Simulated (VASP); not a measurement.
# MgB2 (P6/mmm) in VASP: a series of runs

Runs on MgB2. Level: PBE. Tasks: relaxation of cell and atoms.

All numbers are computed with VASP 6.6.1; they aren't measurements. Logs are shortened: lines on timing, memory, paths and dates and some standing lists are left out, and cuts for length are marked.

## (1) The cell of the first run

The structure is hexagonal, space group P6/mmm (No. 191). The conventional cell has a = 3.073 Å, b = 3.073 Å, c = 3.533 Å, α = 90.00°, β = 90.00°, γ = 120.00°. Within 3.3 Å of Mg (site symmetry 6/mmm) lie 12 B at 2.50 Å and 6 Mg at 3.07 Å. Within 2.4 Å of B (site symmetry -6m2) lie 3 B at 1.77 Å.

## (2) Relaxation of cell and atoms, PBE

Input file INCAR:

```
PREC = Accurate
ENCUT = 600
EDIFF = 1E-7
ISMEAR = -1
SIGMA = 0.15
LREAL = F
LASPH = T
NELM = 80
ALGO = Normal
ISIF = 3
LWAVE = F
LCHARG = F
GGA = PE
IBRION = 2
NSW = 80
EDIFFG = -0.001
```

Input file KPOINTS:

```
regular mesh
0
Gamma
  15 15 12
```

Input file POSCAR:

```
MgB2
1.0
    3.0728412464      0.0000000000      0.0000000000
   -1.5364206232      2.6611585812      0.0000000000
    0.0000000000      0.0000000000      3.5330400529
Mg B
1 2
Direct
    0.0000000000      0.0000000000      0.0000000000
    0.3333333333      0.6666666667      0.5000000000
    0.6666666667      0.3333333333      0.5000000000
```

Potentials or basis: VASP PAW PBE potentials, release 64 (Mg, B).

Launch:

```console
cat potpaw_PBE.64/Mg/POTCAR potpaw_PBE.64/B/POTCAR > POTCAR
mpirun -np 1 vasp_std > vasp.out
```

OUTCAR:

```text
PREC = Accurate
   ENCUT = 600
   EDIFF = 1E-7
   ISMEAR = -1
   LREAL = F
   LASPH = T
   NELM = 80
   ISIF = 3
   GGA = PE
   IBRION = 2
   NSW = 80
   EDIFFG = -0.001

 ion  position               nearest neighbor table
   1  0.000  0.000  0.000-   2 2.50   3 2.50   2 2.50   3 2.50   3 2.50   3 2.50   2 2.50   2 2.50
                             3 2.50   3 2.50   2 2.50   2 2.50
   2  0.333  0.667  0.500-   3 1.77   3 1.77   3 1.77   1 2.50   1 2.50   1 2.50   1 2.50   1 2.50
                             1 2.50
   3  0.667  0.333  0.500-   2 1.77   2 1.77   2 1.77   1 2.50   1 2.50   1 2.50   1 2.50   1 2.50
                             1 2.50

  LATTYP: Found a hexagonal cell.
 ALAT       =     3.0728412464
 C/A-ratio  =     1.1497632873

  Lattice vectors:

 A1 = (   3.0728412464,   0.0000000000,   0.0000000000)
 A2 = (  -1.5364206232,   2.6611585812,   0.0000000000)
 A3 = (   0.0000000000,   0.0000000000,   3.5330400529)

Analysis of symmetry for initial positions (statically):
=====================================================================
 Subroutine PRICEL returns:
 Original cell was already a primitive cell.

 Routine SETGRP: Setting up the symmetry group for a
 hexagonal supercell.

 Subroutine GETGRP returns: Found 24 space group operations
 (whereof 24 operations were pure point group operations)
 out of a pool of 24 trial point group operations.

The static configuration has the point symmetry D_6h.

Analysis of symmetry for dynamics (positions and initial velocities):
=====================================================================
 Subroutine PRICEL returns:
 Original cell was already a primitive cell.

 Routine SETGRP: Setting up the symmetry group for a
 hexagonal supercell.

 Subroutine GETGRP returns: Found 24 space group operations
 (whereof 24 operations were pure point group operations)
 out of a pool of 24 trial point group operations.

The dynamic configuration has the point symmetry D_6h.

 Subroutine INISYM returns: Found 24 space group operations
 (whereof 24 operations are pure point group operations),
 and found     1 'primitive' translations

----------------------------------------------------------------------------------------

                                     Primitive cell

  volume of cell :      28.8908

  direct lattice vectors                    reciprocal lattice vectors
     3.072841246  0.000000000  0.000000000     0.325431716  0.187888089  0.000000000
    -1.536420623  2.661158581  0.000000000     0.000000000  0.375776178  0.000000000
     0.000000000  0.000000000  3.533040053     0.000000000  0.000000000  0.283042362

  length of vectors
     3.072841246  3.072841246  3.533040053     0.375776178  0.375776178  0.283042362

  position of ions in fractional coordinates (direct lattice)
     0.000000000  0.000000000  0.000000000
     0.333333333  0.666666667  0.500000000
     0.666666667  0.333333333  0.500000000

  ion indices of the primitive-cell ions
   primitive index   ion index
                 1           1
                 2           2
                 3           3

----------------------------------------------------------------------------------------

 KPOINTS: regular mesh

Automatic generation of k-mesh.
 Grid dimensions read from file:
 generate k-points for:   15   15   12

 Generating k-lattice:

  Cartesian coordinates                     Fractional coordinates (reciprocal lattice)
     0.021695448  0.012525873  0.000000000     0.066666667  0.000000000  0.000000000
     0.000000000  0.025051745  0.000000000     0.000000000  0.066666667  0.000000000
     0.000000000  0.000000000  0.023586863     0.000000000  0.000000000  0.083333333

  Length of vectors
     0.025051745  0.025051745  0.023586863

  Shift w.r.t. Gamma in fractional coordinates (k-lattice)
     0.000000000  0.000000000  0.000000000

 Subroutine IBZKPT returns following result:
 ===========================================

 Found    189 irreducible k-points:

 Following reciprocal coordinates:
            Coordinates               Weight
  0.000000  0.000000  0.000000      1.000000
  0.066667  0.000000  0.000000      6.000000
  0.133333  0.000000  0.000000      6.000000
  0.200000  0.000000  0.000000      6.000000
  0.266667  0.000000  0.000000      6.000000
  0.333333  0.000000  0.000000      6.000000
[... 16 lines left out ...]
  0.333333  0.200000  0.000000     12.000000
  0.400000  0.200000  0.000000      6.000000
 [... further k-points ...]
   k-points           NKPTS =    189   k-points in BZ     NKDIM =    189   number of bands    NBANDS=      8
   number of dos      NEDOS =    301   number of ions     NIONS =      3
   total plane-waves  NPLWV =  21952
   dimension x,y,z NGX =    28 NGY =   28 NGZ =   28
   dimension x,y,z NGXF=    56 NGYF=   56 NGZF=   56
   ions per type =               1   2
   NGX,Y,Z   is equivalent  to a cutoff of  15.15, 15.15, 13.18 a.u.
   NGXF,Y,Z  is equivalent  to a cutoff of  30.30, 30.30, 26.35 a.u.
 SYSTEM =  unknown system
   PREC   = accura    normal or accurate (medium, high low for compatibility)
   ISTART =      0    job   : 0-new  1-cont  2-samecut
   ICHARG =      2    charge: 1-file 2-atom 10-const
   ISPIN  =      1    spin polarized calculation?
   LNONCOLLINEAR =      F non collinear calculations
   LSORBIT =      F    spin-orbit coupling
   LASPH  =      T    aspherical Exc in radial PAW
   ENCUT  =  600.0 eV  44.10 Ry    6.64 a.u.   6.14  6.14  7.06*2*pi/ulx,y,z
   NELM   =     80;   NELMIN=  2; NELMDL= -5     # of ELM steps
   EDIFF  = 0.1E-06   stopping-criterion for ELM
   LREAL  =      F    real-space projection
   EDIFFG = -.1E-02   stopping-criterion for IOM
   NSW    =     80    number of steps for IOM
   IBRION =      2    ionic relax: 0-MD 1-quasi-New 2-CG
   NFREE  =      1    steps in history (QN), initial steepest desc. (CG)
   ISIF   =      3    stress and relaxation
   ISYM   =      2    0-nonsym 1-usesym 2-fastsym
   POTIM  = 0.5000    time-step for ionic-motion
   TEBEG  =    0.0;   TEEND  =   0.0 temperature during run
   PSTRESS=    0.0 pullay stress
   NELECT =       8.0000    total number of electrons
   NUPDOWN=      -1.0000    fix difference up-down
   EMIN   =  10.00;   EMAX   =-10.00  energy-range for DOS
   EFERMI =   0.00;   METHOD = LEGACY
   ISMEAR =    -1;   SIGMA  =   0.15  broadening in eV -4-tet -1-fermi 0-gaus
   EFERMI_NEDOS =   21; number of points for ismear=-14 and -15
   IALGO  =     38    algorithm
   IMIX   =      4    mixing-type and parameters
     AMIX     =   0.40;   BMIX     =  1.00
     AMIX_MAG =   1.60;   BMIX_MAG =  1.00
  volume/ion in A,a.u.               =       9.63        64.99
  Fermi-wavevector in a.u.,A,eV,Ry     =   1.067051  2.016433 15.491552  1.138597
  Thomas-Fermi vector in A             =   2.202655
   LORBIT       =      0    0 simple, 1 ext, 2 COOP (PROOUT), +10 PAW based schemes
   GGA     = PE    functional components
   LHFCALC =     F    Hartree Fock is set to
   AEXX    =    0.0000 exact exchange contribution
   IVDW    =     0    specifies the selected vdW correction
   LEPSILON=     F    determine dielectric tensor
   LRPA    =     F    only Hartree local field effects (RPA)
 conjugate gradient relaxation of ions
 non-spin polarized calculation
  energy-cutoff  :      600.00
  volume of cell :       28.89
 maximum number of plane-waves:       976
 NGX is ok and might be reduce to    28

--------------------------------------- Ionic step        1  -------------------------------------------

 number of electron       8.0000000 magnetization

 Free energy of the ion-electron system (eV)
  ---------------------------------------------------
  ext. energy  EPLUGINS =         0.00000000
  ---------------------------------------------------
  free energy    TOTEN  =       -15.35087490 eV

  energy without entropy =      -15.30116183  energy(sigma->0) =      -15.32601837

------------------------ aborting loop because EDIFF is reached ----------------------------------------

  FORCE on cell =-STRESS in cart. coord.  units (eV):
  Direction    XX          YY          ZZ          XY          YZ          ZX
  --------------------------------------------------------------------------------------
  -------------------------------------------------------------------------------------
  Total        0.0260695      0.0260695     -0.1588389      0.0000000     -0.0000000      0.0000000
  in kB        1.4457177      1.4457177     -8.8086229      0.0000000     -0.0000000      0.0000000
  external PRESSURE =      -1.9723958 kB  Pullay stress =       0.0000000 kB
[... 59 lines left out ...]
  energy  without entropy=      -15.3013316810  energy(sigma->0) =      -15.32623654

--------------------------------------- Ionic step        3  -------------------------------------------

 number of electron       8.0000000 magnetization

 Free energy of the ion-electron system (eV)
  ---------------------------------------------------
  ext. energy  EPLUGINS =         0.00000000
  ---------------------------------------------------
  free energy    TOTEN  =       -15.35115922 eV

  energy without entropy =      -15.30131998  energy(sigma->0) =      -15.32623960

 E-fermi :   5.3042     XC(G=0): -10.9394

 val. band max:        5.2953212107   @ k =   0.1333   0.0000   0.3333
 cond. band min:       5.3091768862   @ k =   0.0667   0.0000   0.0833
 fundamental gap:      0.0138556755
 Fermi energy:         5.3041587092

 k-point     1 :       0.0000    0.0000    0.0000
  band No.  band energies     occupation
      1      -7.1485      2.00000
      2       2.3351      2.00000
      3       5.6872      0.14434
      4       5.6872      0.14434
      5       6.9429      0.00004
      6      11.6696      0.00000
      7      11.6696      0.00000
      8      13.5126      0.00000
[... 243 lines left out ...]
 k-point    24 :       0.4000    0.2000    0.0000
  band No.  band energies     occupation
      1      -2.7806      2.00000
      2      -2.0983      2.00000
      3       0.8862      2.00000
      4       6.0854      0.01089
      5       8.0436      0.00000
      6      10.9559      0.00000
      7      11.2753      0.00000
      8      13.4308      0.00000

 [... further k-points ...]
[... 5 lines left out ...]
  --------------------------------------------------------------------------------------
  -------------------------------------------------------------------------------------
  Total       -0.0023347     -0.0023347     -0.0016978      0.0000000      0.0000000      0.0000000
  in kB       -0.1297701     -0.1297701     -0.0943717      0.0000000      0.0000000      0.0000000
  external PRESSURE =      -0.1179706 kB  Pullay stress =       0.0000000 kB
[... 18 lines left out ...]
  FREE ENERGIE OF THE ION-ELECTRON SYSTEM (eV)
  ---------------------------------------------------
  free  energy   TOTEN  =       -15.3511592182 eV

  energy  without entropy=      -15.3013199809  energy(sigma->0) =      -15.32623960

 reached required accuracy - stopping structural energy minimisation
```

Run time: 58 s. Hardware: 1 thread of Intel Xeon 6975P-C (Granite Rapids), shared host; peak memory 0.21 GiB.

Results:

```
Free energy                           : -15.3512 eV
Relaxed volume                        : 9.61 Å³/atom
Relaxed cell                          : a = 3.075 Å, b = 3.075 Å, c = 3.521 Å, α = 90.00°, β = 90.00°, γ = 120.00°
Space group after relaxing (to 0.1 Å) : P6/mmm (No. 191)
Energy gained by relaxing             : 0.1 meV/atom
Ionic steps                           : 3
Pressure after relaxing               : 0.0 GPa
Band gap on the k mesh                : zero (bands 4 and 5 overlap by 3.80 eV)
```

The path:
```csv
step,energy change (eV),largest force (eV/Å),pressure (GPa),volume (Å³)
1,0.0000,0.0000,-0.20,28.89
2,-0.0003,0.0000,-0.06,28.84
3,-0.0003,0.0000,-0.01,28.82
```

Final structure:
```yaml
crystal:
  lattice:
    - [3.07456, 0.00000, 0.00000]
    - [-1.53728, 2.66264, 0.00000]
    - [0.00000, 0.00000, 3.52103]
  atoms:
    - { symbol: Mg, position: [0.00000, 0.00000, 0.00000] }
    - { symbol: B, position: [0.33333, 0.66667, 0.50000] }
    - { symbol: B, position: [0.66667, 0.33333, 0.50000] }
```

Levels at points of the mesh, in eV from the Fermi level:
```
           k point  band 2  band 3  band 4  band 5  band 6  band 7
(0.00, 0.00, 0.00)   -2.97    0.38    0.38    1.64    6.37    6.37
(0.00, 0.00, 0.50)   -7.45    0.76    0.76    6.69    6.69    8.03
```

## (3) Relaxation of cell and atoms, PBE

This run uses another cell than the first one, of 9.68 Å³/atom.

Input file INCAR:

```
SYSTEM = MgB2
PREC = Accurate
ENCUT = 600
EDIFF = 1E-6
ISMEAR = 0
SIGMA = 0.1
LREAL = .False.
LASPH = .True.
NELM = 100
ALGO = Normal
ISIF = 3
LWAVE = .False.
LCHARG = .False.
GGA = PE
IBRION = 2
NSW = 100
EDIFFG = -0.002
```

Input file KPOINTS:

```
Automatic mesh
0
Gamma
  15 15 12
  0 0 0
```

Input file POSCAR:

```
MgB2
1.0
    3.0850000000      0.0000000000      0.0000000000
   -1.5425000000      2.6716883707      0.0000000000
    0.0000000000      0.0000000000      3.5230000000
Mg B
1 2
Direct
    0.0000000000      0.0000000000      0.0000000000
    0.3333333333      0.6666666667      0.5000000000
    0.6666666667      0.3333333333      0.5000000000
```

Potentials or basis: VASP PAW PBE potentials, release 64 (Mg, B).

Launch:

```console
cat potpaw_PBE.64/Mg/POTCAR potpaw_PBE.64/B/POTCAR > POTCAR
mpirun -np 1 vasp_std > vasp.out
```

It took 57 s on 1 thread of Intel Xeon 6975P-C (Granite Rapids), shared host; peak memory 0.21 GiB.

It converged, with:

```yaml
Free_energy: -15.3273 eV
Relaxed_volume: 9.61 Å³/atom
Relaxed_cell: a = 3.072 Å, b = 3.072 Å, c = 3.527 Å, α = 90.00°, β = 90.00°, γ = 120.00°
Space_group_after_relaxing_to_0.1_Å: P6/mmm (No. 191)
Energy_gained_by_relaxing: 0.5 meV/atom
Ionic_steps: 5
Pressure_after_relaxing: 0.0 GPa
Band_gap_on_the_k_mesh: zero (bands 4 and 5 overlap by 3.78 eV)
```

Step by step:
| step | energy change (eV) | largest force (eV/Å) | pressure (GPa) | volume (Å³) |
| --- | --- | --- | --- | --- |
| 1 | 0.0000 | 0.0000 | -1.33 | 29.04 |
| 2 | -0.0013 | 0.0000 | 0.65 | 28.70 |
| 3 | -0.0015 | 0.0000 | 0.11 | 28.79 |
| 4 | -0.0015 | 0.0000 | 0.05 | 28.81 |
| 5 | -0.0015 | 0.0000 | 0.01 | 28.82 |

Final structure:
```yaml
crystal:
  lattice:
    - [3.07178, 0.00000, 0.00000]
    - [-1.53589, 2.66024, 0.00000]
    - [0.00000, 0.00000, 3.52725]
  atoms:
    - { symbol: Mg, position: [0.00000, 0.00000, 0.00000] }
    - { symbol: B, position: [0.33333, 0.66667, 0.50000] }
    - { symbol: B, position: [0.66667, 0.33333, 0.50000] }
```

Levels at points of the mesh, in eV from the Fermi level:
```
           k point  band 2  band 3  band 4  band 5  band 6  band 7
(0.00, 0.00, 0.00)   -3.00    0.40    0.40    1.59    6.40    6.40
(0.00, 0.00, 0.50)   -7.46    0.77    0.77    6.71    6.71    8.06
```
